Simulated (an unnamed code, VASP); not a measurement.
**Two plane-wave programs on AgI**

```
I Ag
1.0
     4.59000    0.00000    0.00000
    -2.29500    3.97506    0.00000
     0.00000    0.00000    7.52000
I Ag
2 2
Direct
  0.33333 0.66667 0.50000
  0.66667 0.33333 0.00000
  0.33333 0.66667 0.13000
  0.66667 0.33333 0.63000
```

Alike in both runs: functional LDA; k mesh 7 × 7 × 4; occupations fermi-dirac, width 0.05 eV; no spin polarisation.

|  | VASP | unnamed code |
| --- | --- | --- |
| version | VASP 6.6.1 | unnamed code |
| potentials or method | VASP PAW LDA potentials, release 64 (I, Ag) | unnamed-code PAW |
| plane-wave cutoff (eV) | 500 | 420 |
| valence electrons in the cell | 36 | 72 |
| task | single point | band structure |

|  | VASP | unnamed code | unnamed code less VASP |
| --- | --- | --- | --- |
| gap on the k mesh at the Fermi level (eV) | 1.12 | 1.09 | -0.034 |
| least direct gap on the mesh (eV) | 1.12 | 1.09 | -0.034 |
| pressure (GPa) | -2.4 | -2.4 | -0.01 |
| traceless stress, the component that is largest in VASP (GPa) | 0.26 | 0.25 | -0.002 |
| rms of the force components (eV/Å) | 0.044 | 0.044 | 0.0000 |

LDA's correlation is that of Perdew and Zunger in VASP and of Perdew and Wang (1992) in the unnamed code. Atom by atom the forces differ by 0.000 eV/Å (rms over components). VASP's potentials hold 36 valence electrons a cell and the unnamed code's 72, so a difference there can come from the potentials and not from the codes.

Neither program's run includes spin-orbit coupling.

Time and hardware:

|  | VASP | unnamed code |
| --- | --- | --- |
| wall time | not given | 69 s |
| run on | 1 core | 1 thread |
| processor | Intel Xeon 6975P-C (Granite Rapids) | Intel Xeon at 2.3 GHz |
| launch command | `mpirun -np 1 vasp_std > vasp.out` | `dft run input.yaml --threads 1 --pin off --max-ram 3584MiB --backend cpu --events-out ev --progress --plain --runs-dir out` |

Each run was timed once on a host shared with other jobs, which can slow it. A run may also have computed things that aren't shown. The unnamed code was a development build.
